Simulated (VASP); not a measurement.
Input of a VASP 6.6.1 run:

The input INCAR:

```
SYSTEM = AlAs
  PREC = Accurate
  ENCUT = 400
  EDIFF = 1E-6
  ISMEAR = 0
  SIGMA = 0.05
  LREAL = .FALSE.
  LASPH = .TRUE.
  NELM = 120
  ALGO = Normal
  ISIF = 2
  LWAVE = .FALSE.
  LCHARG = .FALSE.
  LDIPOL = .TRUE.
  IDIPOL = 3
  DIPOL = 0.5 0.5 0.382
  GGA = PE
  IVDW = 12
  NBANDS = 16
  GGA_COMPAT = .FALSE.
  NELMDL = -8
```

File KPOINTS:

```
Automatic mesh
0
G
  9 9 1
  0 0 0
```

File POSCAR:

```
AlAs
1.0
    4.0381638297      0.0000000000      0.0000000000
   -2.0190819148      3.4971524611      0.0000000000
    0.0000000000      0.0000000000     18.4172773816
Al As
2 2
Direct
    0.3333333333      0.6666666667      0.2692384215
    0.6666666667      0.7777777778      0.5205588852
    0.6666666667      0.3333333333      0.2443357890
    0.3333333333      1.1111111111      0.4956562526
```

Potentials or basis: VASP PAW PBE potentials, release 64 (Al, As).

Launch:

```console
$ cat potpaw_PBE.64/Al/POTCAR potpaw_PBE.64/As/POTCAR > POTCAR
$ mpirun -np 1 vasp_std > vasp.out
```

What does it give for the dispersion energy per atom?

-0.167 eV.

What does it give for the band gap on the k mesh?

0.97 eV (least direct gap 1.25 eV).

Forces in eV/Å, atoms in the order of the input:
```
Al  -0.014 -0.003  0.083
Al   0.015  0.008 -0.018
As   0.025  0.020  0.020
As  -0.027 -0.025 -0.084
```

Caveat: the cell differs from its parent crystal (layers slid over each other).

Cost: the PBE+D3(BJ) single point behind this (4 atoms in its input) took 3.7 min (wall time) on one MPI rank of Intel Xeon 8481C. The host was shared with other jobs, which can slow a run.
